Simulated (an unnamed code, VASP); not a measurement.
**ZnS in VASP and in the unnamed code**

```xyz
2
Lattice="0.0000 2.6776 2.7046 2.6776 0.0000 2.7046 2.6776 2.6776 0.0000" Properties=species:S:1:pos:R:3 pbc="T T T"
Zn    0.0000    0.0000    0.0000
S     4.0164    4.0164    4.0570
```

Change from the starting cell: equal xx and yy strain of -1 %, PAW files.

Alike in both runs: task electric field gradients; functional PBEsol; k mesh 8 × 8 × 8; occupations fermi-dirac, width 0.01 eV; no spin polarisation.

|  | VASP | unnamed code |
| --- | --- | --- |
| version | VASP 6.6.1 | unnamed code |
| potentials or method | VASP PAW PBE potentials, release 64 (Zn, S) | PAW with the unnamed code's default frozen-core files, scalar-relativistic |
| plane-wave cutoff (eV) | 400 | 420 |
| valence electrons in the cell | 18 | 18 |

The unnamed code gave:

```
gap on the k mesh at the Fermi level (eV)                     : 2.03
pressure (GPa)                                                : -0.7
traceless stress, the component that is largest in VASP (GPa) : -0.29
size of Vzz on the site where it differs most (V/Å²)          : 1.8
```

Estimate VASP's values.

gap on the k mesh at the Fermi level (eV): 2.04; pressure (GPa): -0.8; traceless stress, the component that is largest in VASP (GPa): -0.29; size of Vzz on the site where it differs most (V/Å²): 1.8.

VASP's potentials were made for PBE, not for PBEsol.

Time and hardware:

- unnamed code: 3.6 s of wall time on 1 thread of an Arm Neoverse V2, started by `dft run input.yaml --threads 1 --pin off --max-ram 3072MiB --backend cpu --events-out ev --progress --plain --runs-dir out`.

Each time is that of a single run on a host shared with other jobs, which can slow it. A run may also have computed things that aren't shown. The unnamed code was a development build. These times show the scale of the cost.
